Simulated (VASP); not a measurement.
# Ti4C in VASP: relaxation of the atoms with PBE

Aim: the relaxation of the atoms of Ti4C with PBE.

Program: VASP 6.6.1. These are calculated values, not measurements. Logs are shortened: lines on timing, memory, paths and dates and some standing lists are left out, and cuts for length are marked.

## 1. The cell of the first run

The cell holds a slab with vacuum, 5 atoms: a = 3.256 Å, b = 3.256 Å, c = 20.180 Å, α = 90.00°, β = 90.00°, γ = 90.00°.

## 2. Relaxation of the atoms, PBE

The input, INCAR:

```
  PREC = Accurate
  ENCUT = 520
  EDIFF = 1E-6
  ISMEAR = 0
  SIGMA = 0.1
  LREAL = F
  LASPH = T
  NELM = 100
  ALGO = Fast
  ISIF = 2
  LWAVE = F
  LCHARG = F
  LDIPOL = T
  IDIPOL = 3
  DIPOL = 0.5 0.5 0.352
  GGA = PE
  IBRION = 2
  NSW = 36
  EDIFFG = -0.025
  KPAR = 4
```

The input, KPOINTS:

```
regular mesh
0
Gamma
  8 8 1
```

The input, POSCAR:

```
Ti4C
1.0
    3.2555055347      0.0000000000      0.0000000000
    0.0000000000      3.2555055347      0.0000000000
    0.0000000000      0.0000000000     20.1798089631
Ti C
4 1
Selective dynamics
Direct
    0.5000000000      0.5000000000      0.1982179320  F F F
    0.0000000000      0.0000000000      0.2788803788  F F F
    0.5000000000      0.5000000000      0.3551905195  F F F
    0.0000000000      0.0000000000      0.4301234456  F F F
    0.2500000000      0.3750000000      0.4975175425  F F T
```

Potentials or basis: VASP PAW PBE potentials, release 64 (Ti_sv, C).

Command:

```sh
cat potpaw_PBE.64/Ti_sv/POTCAR potpaw_PBE.64/C/POTCAR > POTCAR
mpirun -np 4 vasp_std > vasp.out
```

OUTCAR:

```text
PREC = Accurate
   ENCUT = 520
   EDIFF = 1E-6
   ISMEAR = 0
   LREAL = F
   LASPH = T
   NELM = 100
   ISIF = 2
   GGA = PE
   IBRION = 2
   NSW = 36
   EDIFFG = -0.025

 ion  position               nearest neighbor table
   1  0.500  0.500  0.198-   2 2.82   2 2.82   2 2.82   2 2.82
   2  0.000  0.000  0.279-   3 2.77   3 2.77   3 2.77   3 2.77   1 2.82   1 2.82   1 2.82   1 2.82

   3  0.500  0.500  0.355-   4 2.75   4 2.75   4 2.75   4 2.75   2 2.77   2 2.77   2 2.77   2 2.77

   4  0.000  0.000  0.430-   5 2.00   3 2.75   3 2.75   3 2.75   3 2.75
   5  0.250  0.375  0.498-   4 2.00

  LATTYP: Found a simple tetragonal cell.
 ALAT       =     3.2555055347
 C/A-ratio  =     6.1986713732

  Lattice vectors:

 A1 = (   3.2555055347,   0.0000000000,   0.0000000000)
 A2 = (   0.0000000000,   3.2555055347,   0.0000000000)
 A3 = (   0.0000000000,   0.0000000000,  20.1798089631)

Analysis of symmetry for initial positions (statically):
=====================================================================
 Subroutine PRICEL returns:
 Original cell was already a primitive cell.

 Routine SETGRP: Setting up the symmetry group for a
 simple tetragonal supercell.

 Subroutine GETGRP returns: Found  1 space group operations
 (whereof  1 operations were pure point group operations)
 out of a pool of 16 trial point group operations.

The static configuration has the point symmetry C_1 .

Analysis of symmetry for dynamics (positions and initial velocities):
=====================================================================
 Subroutine PRICEL returns:
 Original cell was already a primitive cell.

 Routine SETGRP: Setting up the symmetry group for a
 simple tetragonal supercell.

 Subroutine GETGRP returns: Found  1 space group operations
 (whereof  1 operations were pure point group operations)
 out of a pool of 16 trial point group operations.

The dynamic configuration has the point symmetry C_1 .

Analysis of constrained symmetry for selective dynamics:
=====================================================================
 Subroutine PRICEL returns:
 Original cell was already a primitive cell.

 Routine SETGRP: Setting up the symmetry group for a
 simple tetragonal supercell.

 Subroutine GETGRP returns: Found  1 space group operations
 (whereof  1 operations were pure point group operations)
 out of a pool of 16 trial point group operations.

The constrained configuration has the point symmetry C_1 .

 Subroutine INISYM returns: Found  1 space group operations
 (whereof  1 operations are pure point group operations),
 and found     1 'primitive' translations

----------------------------------------------------------------------------------------

                                     Primitive cell

  volume of cell :     213.8720

  direct lattice vectors                    reciprocal lattice vectors
     3.255505535  0.000000000  0.000000000     0.307171955  0.000000000  0.000000000
     0.000000000  3.255505535  0.000000000     0.000000000  0.307171955  0.000000000
     0.000000000  0.000000000 20.179808963     0.000000000  0.000000000  0.049554483

  length of vectors
     3.255505535  3.255505535 20.179808963     0.307171955  0.307171955  0.049554483

  position of ions in fractional coordinates (direct lattice)
     0.500000000  0.500000000  0.198217932
     0.000000000  0.000000000  0.278880379
     0.500000000  0.500000000  0.355190519
     0.000000000  0.000000000  0.430123446
     0.250000000  0.375000000  0.497517542

  ion indices of the primitive-cell ions
   primitive index   ion index
                 1           1
                 2           2
                 3           3
                 4           4
                 5           5

----------------------------------------------------------------------------------------

 KPOINTS: regular mesh

Automatic generation of k-mesh.
 Grid dimensions read from file:
 generate k-points for:    8    8    1

 Generating k-lattice:

  Cartesian coordinates                     Fractional coordinates (reciprocal lattice)
     0.038396494  0.000000000  0.000000000     0.125000000  0.000000000  0.000000000
     0.000000000  0.038396494  0.000000000     0.000000000  0.125000000  0.000000000
     0.000000000  0.000000000  0.049554483     0.000000000  0.000000000  1.000000000

  Length of vectors
     0.038396494  0.038396494  0.049554483

  Shift w.r.t. Gamma in fractional coordinates (k-lattice)
     0.000000000  0.000000000  0.000000000

 Subroutine IBZKPT returns following result:
 ===========================================

 Found     34 irreducible k-points:

 Following reciprocal coordinates:
            Coordinates               Weight
  0.000000  0.000000  0.000000      1.000000
  0.125000  0.000000  0.000000      2.000000
  0.000000  0.125000  0.000000      2.000000
  0.250000  0.000000  0.000000      2.000000
  0.000000  0.250000  0.000000      2.000000
  0.375000  0.000000  0.000000      2.000000
[... 16 lines left out ...]
 -0.250000  0.250000  0.000000      2.000000
  0.375000  0.250000  0.000000      2.000000
 [... further k-points ...]
   k-points           NKPTS =     34   k-points in BZ     NKDIM =     34   number of bands    NBANDS=     31
   number of dos      NEDOS =    301   number of ions     NIONS =      5
   total plane-waves  NPLWV =  86400
   dimension x,y,z NGX =    24 NGY =   24 NGZ =  150
   dimension x,y,z NGXF=    48 NGYF=   48 NGZF=  300
   ions per type =               4   1
   NGX,Y,Z   is equivalent  to a cutoff of  12.26, 12.26, 12.36 a.u.
   NGXF,Y,Z  is equivalent  to a cutoff of  24.51, 24.51, 24.71 a.u.
 SYSTEM =  unknown system
   PREC   = accura    normal or accurate (medium, high low for compatibility)
   ISTART =      0    job   : 0-new  1-cont  2-samecut
   ICHARG =      2    charge: 1-file 2-atom 10-const
   ISPIN  =      1    spin polarized calculation?
   LNONCOLLINEAR =      F non collinear calculations
   LSORBIT =      F    spin-orbit coupling
   LASPH  =      T    aspherical Exc in radial PAW
   ENCUT  =  520.0 eV  38.22 Ry    6.18 a.u.   6.05  6.05 37.52*2*pi/ulx,y,z
   NELM   =    100;   NELMIN=  2; NELMDL= -5     # of ELM steps
   EDIFF  = 0.1E-05   stopping-criterion for ELM
   LREAL  =      F    real-space projection
   EDIFFG = -.3E-01   stopping-criterion for IOM
   NSW    =     36    number of steps for IOM
   IBRION =      2    ionic relax: 0-MD 1-quasi-New 2-CG
   NFREE  =      1    steps in history (QN), initial steepest desc. (CG)
   ISIF   =      2    stress and relaxation
   ISYM   =      2    0-nonsym 1-usesym 2-fastsym
   POTIM  = 0.5000    time-step for ionic-motion
   TEBEG  =    0.0;   TEEND  =   0.0 temperature during run
   PSTRESS=    0.0 pullay stress
   NELECT =      52.0000    total number of electrons
   NUPDOWN=      -1.0000    fix difference up-down
   EMIN   =  10.00;   EMAX   =-10.00  energy-range for DOS
   EFERMI =   0.00;   METHOD = LEGACY
   ISMEAR =     0;   SIGMA  =   0.10  broadening in eV -4-tet -1-fermi 0-gaus
   EFERMI_NEDOS =   21; number of points for ismear=-14 and -15
   IALGO  =     68    algorithm
   IMIX   =      4    mixing-type and parameters
     AMIX     =   0.40;   BMIX     =  1.00
     AMIX_MAG =   1.60;   BMIX_MAG =  1.00
  volume/ion in A,a.u.               =      42.77       288.66
  Fermi-wavevector in a.u.,A,eV,Ry     =   1.021781  1.930887 14.204987  1.044037
  Thomas-Fermi vector in A             =   2.155425
   LORBIT       =      0    0 simple, 1 ext, 2 COOP (PROOUT), +10 PAW based schemes
   GGA     = PE    functional components
   LHFCALC =     F    Hartree Fock is set to
   AEXX    =    0.0000 exact exchange contribution
   IVDW    =     0    specifies the selected vdW correction
   LEPSILON=     F    determine dielectric tensor
   LRPA    =     F    only Hartree local field effects (RPA)
 conjugate gradient relaxation of ions
 non-spin polarized calculation
 RMM-DIIS sequential band-by-band and
 Gauss-broadening in eV      SIGMA  =   0.10
  energy-cutoff  :      520.00
  volume of cell :      213.87
 maximum number of plane-waves:      5810
   NGX = 13   NGY = 13   NGZ = 75

--------------------------------------- Ionic step        1  -------------------------------------------

 number of electron      52.0000023 magnetization

 Free energy of the ion-electron system (eV)
  ---------------------------------------------------
  ext. energy  EPLUGINS =         0.00000000
  ---------------------------------------------------
  free energy    TOTEN  =       -35.15713232 eV

  energy without entropy =      -35.11426980  energy(sigma->0) =      -35.13570106

------------------------ aborting loop EDIFF was not reached (unconverged)  ----------------------------

  FORCE on cell =-STRESS in cart. coord.  units (eV):
  Direction    XX          YY          ZZ          XY          YZ          ZX
  --------------------------------------------------------------------------------------
  -------------------------------------------------------------------------------------
  Total       -3.3754674     -3.4292295     -4.7336772     -0.3649813      0.3128597      0.1808260
  in kB      -25.2866075    -25.6893551    -35.4613524     -2.7341810      2.3437233      1.3546205
  external PRESSURE =     -28.8124383 kB  Pullay stress =       0.0000000 kB
[... 143 lines left out ...]
--------------------------------------- Ionic step        5  -------------------------------------------

 number of electron      52.0000023 magnetization

 dipolmoment           0.000000      0.000000      0.164005 electrons x Angstroem

 Free energy of the ion-electron system (eV)
  ---------------------------------------------------
  ext. energy  EPLUGINS =         0.00000000
  ---------------------------------------------------
  free energy    TOTEN  =       -36.24625507 eV

  energy without entropy =      -36.20810494  energy(sigma->0) =      -36.22718001

 E-fermi :  -0.1866     XC(G=0):  -4.9843

 val. band max:       -0.1992717304   @ k =  -0.1250   0.2500   0.0000
 cond. band min:      -0.1762683496   @ k =   0.2500   0.1250   0.0000
 fundamental gap:      0.0230033808
 Fermi energy:        -0.1866208547

 k-point     1 :       0.0000    0.0000    0.0000
  band No.  band energies     occupation
      1     -57.2098      2.00000
      2     -56.6621      2.00000
      3     -56.4162      2.00000
      4     -56.1863      2.00000
      5     -33.5636      2.00000
      6     -33.3746      2.00000
[... 805 lines left out ...]
     30       0.8317      0.00000
     31       1.0831      0.00000

 [... further k-points ...]

------------------------ aborting loop because EDIFF is reached ----------------------------------------

 vacuum level on the upper side and lower side of the slab       (xc-potential included)         1.231        -1.559

  FORCE on cell =-STRESS in cart. coord.  units (eV):
  Direction    XX          YY          ZZ          XY          YZ          ZX
  --------------------------------------------------------------------------------------
  -------------------------------------------------------------------------------------
  Total        0.1652540      2.8248919      0.1420460      3.4942440      4.0829650      3.3527723
  in kB        1.2379660     21.1620868      1.0641079     26.1763977     30.5866782     25.1165926
  external PRESSURE =       7.8213869 kB  Pullay stress =       0.0000000 kB
[... 20 lines left out ...]
  FREE ENERGIE OF THE ION-ELECTRON SYSTEM (eV)
  ---------------------------------------------------
  free  energy   TOTEN  =       -36.2462550704 eV

  energy  without entropy=      -36.2081049445  energy(sigma->0) =      -36.22718001

 reached required accuracy - stopping structural energy minimisation

 vacuum level on the upper side and lower side of the slab         5.782         2.886
```

It took 26 min on 4 MPI ranks of Oxide Virtual Turin-like, shared host; peak memory 0.39 GiB.

Results:

```yaml
Free_energy: -36.2463 eV
Energy_gained_by_relaxing: 217.8 meV/atom
Ionic_steps: 5
Band_gap_on_the_k_mesh: zero (bands 26 and 27 overlap by 0.53 eV)
```

Step by step:
```tsv
step	energy change (eV)	largest force on free atoms (eV/Å)	pressure (GPa)
1	0.0000	3.2388	-2.88
2	-0.4684	2.6950	-2.20
3	-1.0746	0.4660	0.23
4	-1.0884	0.1041	0.91
5	-1.0891	0.0009	0.78
```

Final structure:
```
CELL_PARAMETERS angstrom
3.25551 0.00000 0.00000
0.00000 3.25551 0.00000
0.00000 0.00000 20.17981
ATOMIC_POSITIONS crystal
Ti 0.50000 0.50000 0.19822
Ti 0.00000 0.00000 0.27888
Ti 0.50000 0.50000 0.35519
Ti 0.00000 0.00000 0.43012
C 0.25000 0.37500 0.46871
```

The gap in the log of VASP goes by the Fermi energy; the results here count the filled bands.